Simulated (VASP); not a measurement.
Here is a VASP 6.6.1 calculation.

INCAR

```
PREC     = Accurate       # precision mode
ENCUT    = 520            # plane-wave cutoff, eV
EDIFF    = 1E-6           # SCF threshold, eV
ISMEAR   = 0              # smearing method
SIGMA    = 0.15           # smearing width, eV
LREAL    = False          # projectors in reciprocal space
LASPH    = True           # aspherical terms in the spheres
NELM     = 60             # most SCF steps
ALGO     = Normal         # electronic algorithm
ISIF     = 2              # what is computed and relaxed
LWAVE    = False          # write WAVECAR
LCHARG   = False          # write CHGCAR
GGA      = PE             # functional
NBANDS   = 16             # bands
```

The input KPOINTS:

```
regular mesh
0
Gamma
  20 10 20
```

Contents of POSCAR:

```
InSb
1.0
    3.0910243995      0.0000000000      0.0000000000
    0.0000000000      6.2338261872      0.0000000000
    0.0000000000      0.0000000000      2.9362114208
In Sb
1 1
Direct
    0.0000000000      0.0000000000      0.1245711321
    0.0000000000      0.5000000000      0.1254288679
```

Potentials or basis: VASP PAW PBE potentials, release 64 (In_d, Sb).

The run is started by

```sh
$ cat potpaw_PBE.64/In_d/POTCAR potpaw_PBE.64/Sb/POTCAR > POTCAR
$ mpirun -np 1 vasp_std > vasp.out
```

Q: What does it give for the band gap on the k mesh?

A: Zero (band 9 reaches 10.96 eV, above the bottom of band 10 at 5.20 eV).

Q: Predict the pressure.

A: 2.8 GPa.

Stress tensor (GPa, compression positive):
```
0.80 0.00 0.00
0.00 0.53 0.00
0.00 0.00 7.09
```

Caveat: the cell differs from its parent crystal (strain +0.000 along x and y, -0.050 along z); spin-orbit coupling is left out, which moves the levels of the heavy elements.

Timing: the PBE single point behind this (2 atoms in its input) took 2.1 min of wall time on one MPI rank of Intel Xeon 6975P-C (Granite Rapids). The host was shared with other jobs.
